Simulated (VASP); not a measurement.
Ru, 2 atoms in the cell. The structure is hexagonal, space group P6_3/mmc (No. 194). Conventional cell: a = 2.690 Å, b = 2.690 Å, c = 4.252 Å, α = 90.00°, β = 90.00°, γ = 120.00°. Within 3.5 Å of Ru (site symmetry -6m2) lie 12 Ru at 2.63 to 2.69 Å. 

- Program: VASP 6.6.1
- Task: single point
- Functional: PBEsol
- Potentials or basis: VASP PAW PBE potentials, release 64 (Ru_pv)
- Cutoff: 500 eV
- k mesh: 18 × 18 × 10
- Occupations: gaussian, width 0.1 eV
- Spin: no spin polarisation
- Dipole correction: no
- Further INCAR settings: ALGO = Normal; EDIFF = 1e-06; NBANDS = 21

Potentials or basis: VASP PAW PBE potentials, release 64 (Ru_pv).

Launch:

```console
$ cat potpaw_PBE.64/Ru_pv/POTCAR > POTCAR
$ mpirun -np 1 vasp_std > vasp.out
```

Hardware: 1 thread of Intel(R) Xeon(R) Processor (Emerald Rapids), with other jobs on the host.

Question: How long does it take, and how much memory?

Answer: It took 58 s on 1 thread of Intel(R) Xeon(R) Processor (Emerald Rapids) (shared host), peak memory 0.21 GiB. Counts: scf iterations 11, k points 222.
